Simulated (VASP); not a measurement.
# Li2SiN3 (P4/mmm) in VASP: single point with PBE

Aim: the single point of Li2SiN3 with PBE.

Program: VASP 6.6.1. These are calculated values, not measurements. Logs are shortened: lines on timing, memory, paths and dates and some standing lists are left out, and cuts for length are marked.

## (1) The cell of the first run

The structure is tetragonal, space group P4/mmm (No. 123). Conventional cell: a = 3.749 Å, b = 3.749 Å, c = 3.916 Å, α = 90.00°, β = 90.00°, γ = 90.00°. Li (site symmetry mmm) has 4 N at 1.87 to 1.96 Å within 2.5 Å. Si (site symmetry 4/mmm) has 6 N at 1.87 to 1.96 Å within 2.5 Å. Within 2.5 Å of N (site symmetry mmm) lie 2 Si at 1.87 Å and 2 Li at 1.96 Å. N (site symmetry 4/mmm) has 4 Li at 1.87 Å and 2 Si at 1.96 Å within 2.5 Å.

The cell was generated, and may not be a known phase.

## (2) Single point, PBE

INCAR

```
  PREC = Accurate
  ENCUT = 750
  EDIFF = 1E-6
  ISMEAR = 0
  SIGMA = 0.2
  LREAL = False
  LASPH = True
  NELM = 120
  ALGO = Normal
  ISIF = 2
  LWAVE = False
  LCHARG = False
  GGA = PE
  NBANDS = 22
  GGA_COMPAT = False
```

KPOINTS

```
regular mesh
0
Gamma
  4 4 4
```

POSCAR

```
Li2SiN3
1.0
    3.7489093266      0.0000000000      0.0000000000
    0.0000000000      3.7489093266      0.0000000000
    0.0000000000      0.0000000000      3.9162497987
Li Si N
2 1 3
Direct
    0.5000000000      0.0000000000      0.5000000000
    0.0000000000      0.5000000000      0.5000000000
    0.0000000000      0.0000000000      0.0000000000
    0.5000000000      0.0000000000      0.0000000000
    0.0000000000      0.5000000000      0.0000000000
    0.0000000000      0.0000000000      0.5000000000
```

Potentials or basis: VASP PAW PBE potentials, release 64 (Li_sv, Si, N).

Command:

```
> cat potpaw_PBE.64/Li_sv/POTCAR potpaw_PBE.64/Si/POTCAR potpaw_PBE.64/N/POTCAR > POTCAR
> mpirun -np 1 vasp_std > vasp.out
```

OUTCAR:

```text
PREC = Accurate
   ENCUT = 750
   EDIFF = 1E-6
   ISMEAR = 0
   LREAL = False
   LASPH = True
   NELM = 120
   ISIF = 2
   GGA = PE

 ion  position               nearest neighbor table
   1  0.500  0.000  0.500-   6 1.87   6 1.87   4 1.96   4 1.96   3 2.71   3 2.71   3 2.71   3 2.71

   2  0.000  0.500  0.500-   6 1.87   6 1.87   5 1.96   5 1.96   3 2.71   3 2.71   3 2.71   3 2.71

   3  0.000  0.000  0.000-   4 1.87   5 1.87   5 1.87   4 1.87   6 1.96   6 1.96   2 2.71   2 2.71
                             2 2.71   1 2.71   2 2.71   1 2.71   1 2.71   1 2.71
   4  0.500  0.000  0.000-   3 1.87   3 1.87   1 1.96   1 1.96
   5  0.000  0.500  0.000-   3 1.87   3 1.87   2 1.96   2 1.96
   6  0.000  0.000  0.500-   1 1.87   2 1.87   2 1.87   1 1.87   3 1.96   3 1.96

  LATTYP: Found a simple tetragonal cell.
 ALAT       =     3.7489093266
 C/A-ratio  =     1.0446371084

  Lattice vectors:

 A1 = (   3.7489093266,   0.0000000000,   0.0000000000)
 A2 = (   0.0000000000,   3.7489093266,   0.0000000000)
 A3 = (   0.0000000000,   0.0000000000,   3.9162497987)

Analysis of symmetry for initial positions (statically):
=====================================================================
 Subroutine PRICEL returns:
 Original cell was already a primitive cell.

 Routine SETGRP: Setting up the symmetry group for a
 simple tetragonal supercell.

 Subroutine GETGRP returns: Found 16 space group operations
 (whereof 16 operations were pure point group operations)
 out of a pool of 16 trial point group operations.

The static configuration has the point symmetry D_4h.

Analysis of symmetry for dynamics (positions and initial velocities):
=====================================================================
 Subroutine PRICEL returns:
 Original cell was already a primitive cell.

 Routine SETGRP: Setting up the symmetry group for a
 simple tetragonal supercell.

 Subroutine GETGRP returns: Found 16 space group operations
 (whereof 16 operations were pure point group operations)
 out of a pool of 16 trial point group operations.

The dynamic configuration has the point symmetry D_4h.

 Subroutine INISYM returns: Found 16 space group operations
 (whereof 16 operations are pure point group operations),
 and found     1 'primitive' translations

----------------------------------------------------------------------------------------

                                     Primitive cell

  volume of cell :      55.0402

  direct lattice vectors                    reciprocal lattice vectors
     3.748909327  0.000000000  0.000000000     0.266744248  0.000000000  0.000000000
     0.000000000  3.748909327  0.000000000     0.000000000  0.266744248  0.000000000
     0.000000000  0.000000000  3.916249799     0.000000000  0.000000000  0.255346327

  length of vectors
     3.748909327  3.748909327  3.916249799     0.266744248  0.266744248  0.255346327

  position of ions in fractional coordinates (direct lattice)
     0.500000000  0.000000000  0.500000000
     0.000000000  0.500000000  0.500000000
     0.000000000  0.000000000  0.000000000
     0.500000000  0.000000000  0.000000000
     0.000000000  0.500000000  0.000000000
     0.000000000  0.000000000  0.500000000

  ion indices of the primitive-cell ions
   primitive index   ion index
                 1           1
                 2           2
                 3           3
                 4           4
                 5           5
                 6           6

----------------------------------------------------------------------------------------

 KPOINTS: regular mesh

Automatic generation of k-mesh.
 Grid dimensions read from file:
 generate k-points for:    4    4    4

 Generating k-lattice:

  Cartesian coordinates                     Fractional coordinates (reciprocal lattice)
     0.066686062  0.000000000  0.000000000     0.250000000  0.000000000  0.000000000
     0.000000000  0.066686062  0.000000000     0.000000000  0.250000000  0.000000000
     0.000000000  0.000000000  0.063836582     0.000000000  0.000000000  0.250000000

  Length of vectors
     0.066686062  0.066686062  0.063836582

  Shift w.r.t. Gamma in fractional coordinates (k-lattice)
     0.000000000  0.000000000  0.000000000

 Subroutine IBZKPT returns following result:
 ===========================================

 Found     18 irreducible k-points:

 Following reciprocal coordinates:
            Coordinates               Weight
  0.000000  0.000000  0.000000      1.000000
  0.250000  0.000000  0.000000      4.000000
  0.500000  0.000000  0.000000      2.000000
  0.250000  0.250000  0.000000      4.000000
  0.500000  0.250000  0.000000      4.000000
  0.500000  0.500000  0.000000      1.000000
[... 10 lines left out ...]
  0.500000  0.250000  0.500000      4.000000
  0.500000  0.500000  0.500000      1.000000
   k-points           NKPTS =     18   k-points in BZ     NKDIM =     18   number of bands    NBANDS=     22
   number of dos      NEDOS =    301   number of ions     NIONS =      6
   total plane-waves  NPLWV =  46656
   dimension x,y,z NGX =    36 NGY =   36 NGZ =   36
   dimension x,y,z NGXF=    72 NGYF=   72 NGZF=   72
   ions per type =               2   1   3
   NGX,Y,Z   is equivalent  to a cutoff of  15.96, 15.96, 15.28 a.u.
   NGXF,Y,Z  is equivalent  to a cutoff of  31.93, 31.93, 30.56 a.u.
 SYSTEM =  unknown system
   PREC   = accura    normal or accurate (medium, high low for compatibility)
   ISTART =      0    job   : 0-new  1-cont  2-samecut
   ICHARG =      2    charge: 1-file 2-atom 10-const
   ISPIN  =      1    spin polarized calculation?
   LNONCOLLINEAR =      F non collinear calculations
   LSORBIT =      F    spin-orbit coupling
   LASPH  =      T    aspherical Exc in radial PAW
   ENCUT  =  750.0 eV  55.12 Ry    7.42 a.u.   8.37  8.37  8.74*2*pi/ulx,y,z
   NELM   =    120;   NELMIN=  2; NELMDL= -5     # of ELM steps
   EDIFF  = 0.1E-05   stopping-criterion for ELM
   LREAL  =      F    real-space projection
   EDIFFG = 0.1E-04   stopping-criterion for IOM
   NSW    =      0    number of steps for IOM
   IBRION =     -1    ionic relax: 0-MD 1-quasi-New 2-CG
   NFREE  =      0    steps in history (QN), initial steepest desc. (CG)
   ISIF   =      2    stress and relaxation
   ISYM   =      2    0-nonsym 1-usesym 2-fastsym
   POTIM  = 0.5000    time-step for ionic-motion
   TEBEG  =    0.0;   TEEND  =   0.0 temperature during run
   PSTRESS=    0.0 pullay stress
   NELECT =      25.0000    total number of electrons
   NUPDOWN=      -1.0000    fix difference up-down
   EMIN   =  10.00;   EMAX   =-10.00  energy-range for DOS
   EFERMI =   0.00;   METHOD = LEGACY
   ISMEAR =     0;   SIGMA  =   0.20  broadening in eV -4-tet -1-fermi 0-gaus
   EFERMI_NEDOS =   21; number of points for ismear=-14 and -15
   IALGO  =     38    algorithm
   IMIX   =      4    mixing-type and parameters
     AMIX     =   0.40;   BMIX     =  1.00
     AMIX_MAG =   1.60;   BMIX_MAG =  1.00
  volume/ion in A,a.u.               =       9.17        61.90
  Fermi-wavevector in a.u.,A,eV,Ry     =   1.258427  2.378082 21.546715  1.583639
  Thomas-Fermi vector in A             =   2.392037
   LORBIT       =      0    0 simple, 1 ext, 2 COOP (PROOUT), +10 PAW based schemes
   GGA     = PE    functional components
   LHFCALC =     F    Hartree Fock is set to
   AEXX    =    0.0000 exact exchange contribution
   IVDW    =     0    specifies the selected vdW correction
   LEPSILON=     F    determine dielectric tensor
   LRPA    =     F    only Hartree local field effects (RPA)
 non-spin polarized calculation
 Gauss-broadening in eV      SIGMA  =   0.20
  energy-cutoff  :      750.00
  volume of cell :       55.04
 maximum number of plane-waves:      2600
 NGX is ok and might be reduce to    36

 number of electron      24.9999997 magnetization

 Free energy of the ion-electron system (eV)
  ---------------------------------------------------
  ext. energy  EPLUGINS =         0.00000000
  ---------------------------------------------------
  free energy    TOTEN  =       -33.29970882 eV

  energy without entropy =      -33.20026525  energy(sigma->0) =      -33.24998703

 E-fermi :   4.3609     XC(G=0): -10.4005

 val. band max:        4.2838665616   @ k =   0.2500   0.2500   0.2500
 cond. band min:       4.3617653297   @ k =   0.2500   0.0000   0.2500
 fundamental gap:      0.0778987680
 Fermi energy:         4.3608689436

 k-point     1 :       0.0000    0.0000    0.0000
  band No.  band energies     occupation
      1     -39.2807      2.00000
      2     -39.2068      2.00000
      3     -12.0214      2.00000
      4      -7.7179      2.00000
      5      -7.6324      2.00000
      6      -1.9838      2.00000
[... 14 lines left out ...]
     21      16.9304      0.00000
     22      18.5044      0.00000

 k-point     2 :       0.2500    0.0000    0.0000
  band No.  band energies     occupation
      1     -39.2694      2.00000
      2     -39.2171      2.00000
      3     -11.6702      2.00000
      4      -8.4778      2.00000
      5      -7.7257      2.00000
      6      -1.6498      2.00000
[... 14 lines left out ...]
     21      17.8536      0.00000
     22      18.7283      0.00000

 k-point     3 :       0.5000    0.0000    0.0000
  band No.  band energies     occupation
      1     -39.2433      2.00000
      2     -39.2422      2.00000
      3     -11.1000      2.00000
      4      -9.4331      2.00000
      5      -7.7606      2.00000
      6      -1.2076      2.00000
[... 14 lines left out ...]
     21      16.3433      0.00000
     22      18.3312      0.00000

 k-point     4 :       0.2500    0.2500    0.0000
  band No.  band energies     occupation
      1     -39.2612      2.00000
      2     -39.2242      2.00000
      3     -11.3233      2.00000
      4      -8.5814      2.00000
      5      -8.2679      2.00000
      6      -2.2167      2.00000
[... 14 lines left out ...]
     21      17.7624      0.00000
     22      17.7900      0.00000

 k-point     5 :       0.5000    0.2500    0.0000
  band No.  band energies     occupation
      1     -39.2425      2.00000
      2     -39.2419      2.00000
      3     -10.7452      2.00000
      4      -9.3430      2.00000
      5      -8.3506      2.00000
      6      -2.3730      2.00000
[... 14 lines left out ...]
     21      16.5158      0.00000
     22      17.8718      0.00000

 k-point     6 :       0.5000    0.5000    0.0000
  band No.  band energies     occupation
      1     -39.2416      2.00000
      2     -39.2416      2.00000
      3     -10.0675      2.00000
      4      -9.2481      2.00000
      5      -9.2481      2.00000
      6      -2.9088      2.00000
[... 14 lines left out ...]
     21      18.1431      0.00000
     22      18.1451      0.00000

 k-point     7 :       0.0000    0.0000    0.2500
  band No.  band energies     occupation
      1     -39.2800      2.00000
      2     -39.2065      2.00000
      3     -11.7851      2.00000
      4      -8.4449      2.00000
      5      -7.6914      2.00000
      6      -1.4766      2.00000
[... 174 lines left out ...]
      6      -1.9979      2.00000
[... 14 lines left out ...]
     21      17.1481      0.00000
     22      17.4735      0.00000

 k-point    15 :       0.5000    0.0000    0.5000
  band No.  band energies     occupation
      1     -39.2423      2.00000
      2     -39.2413      2.00000
      3     -10.1808      2.00000
      4      -9.4702      2.00000
      5      -9.2315      2.00000
      6      -2.3506      2.00000
[... 14 lines left out ...]
     21      17.0241      0.00000
     22      18.1230      0.00000

 k-point    16 :       0.2500    0.2500    0.5000
  band No.  band energies     occupation
      1     -39.2601      2.00000
      2     -39.2235      2.00000
      3     -10.6433      2.00000
      4      -9.2360      2.00000
      5      -8.6489      2.00000
      6      -3.6799      2.00000
[... 14 lines left out ...]
     21      16.7052      0.00000
     22      17.9322      0.00000

 k-point    17 :       0.5000    0.2500    0.5000
  band No.  band energies     occupation
      1     -39.2415      2.00000
      2     -39.2410      2.00000
      3      -9.8157      2.00000
      4      -9.3886      2.00000
      5      -9.2756      2.00000
      6      -4.4443      2.00000
[... 14 lines left out ...]
     21      16.9100      0.00000
     22      17.5456      0.00000

 k-point    18 :       0.5000    0.5000    0.5000
  band No.  band energies     occupation
      1     -39.2407      2.00000
      2     -39.2407      2.00000
      3      -9.3193      2.00000
      4      -9.3032      2.00000
      5      -9.3032      2.00000
      6      -5.8075      2.00000
[... 14 lines left out ...]
     21      18.1204      0.00000
     22      18.4157      0.00000

------------------------ aborting loop because EDIFF is reached ----------------------------------------

  FORCE on cell =-STRESS in cart. coord.  units (eV):
  Direction    XX          YY          ZZ          XY          YZ          ZX
  --------------------------------------------------------------------------------------
  -------------------------------------------------------------------------------------
  Total       -0.0966612     -0.0966612     -0.1679787      0.0000000      0.0000000      0.0000000
  in kB       -2.8137318     -2.8137318     -4.8897257      0.0000000      0.0000000      0.0000000
  external PRESSURE =      -3.5057298 kB  Pullay stress =       0.0000000 kB

 VOLUME and BASIS-vectors are now :
 -----------------------------------------------------------------------------
  energy-cutoff  :      750.00
  volume of cell :       55.04
      direct lattice vectors                 reciprocal lattice vectors
     3.748909327  0.000000000  0.000000000     0.266744248  0.000000000  0.000000000
     0.000000000  3.748909327  0.000000000     0.000000000  0.266744248  0.000000000
     0.000000000  0.000000000  3.916249799     0.000000000  0.000000000  0.255346327

 POSITION                                       TOTAL-FORCE (eV/Angst)
 -----------------------------------------------------------------------------------
      1.87445      0.00000      1.95812         0.000000      0.000000      0.000000
      0.00000      1.87445      1.95812         0.000000      0.000000      0.000000
      0.00000      0.00000      0.00000         0.000000      0.000000      0.000000
      1.87445      0.00000      0.00000         0.000000      0.000000      0.000000
      0.00000      1.87445      0.00000         0.000000      0.000000      0.000000
      0.00000      0.00000      1.95812         0.000000      0.000000      0.000000
 -----------------------------------------------------------------------------------
    total drift:                                0.000000      0.000000     -0.000000

  FREE ENERGIE OF THE ION-ELECTRON SYSTEM (eV)
  ---------------------------------------------------
  free  energy   TOTEN  =       -33.2997088223 eV

  energy  without entropy=      -33.2002652451  energy(sigma->0) =      -33.24998703
```

It took 46 s on 1 thread of Intel Xeon 8481C, shared host; peak memory 0.21 GiB.

What came out:

| Item | Value |
| --- | --- |
| Free energy | -33.2997 eV |
| Pressure | -0.4 GPa |
| Band gap on the k mesh | zero (an odd number of electrons rules out a gap without spin polarisation) |

Caveat: the k points lie up to 0.42 Å⁻¹ apart, too coarse for converged energies and pressures of a metal; an odd number of electrons without spin polarisation forces a metal; a magnetic or distorted state may lie lower.

The gap in the log of VASP goes by the Fermi energy; the results here count the filled bands.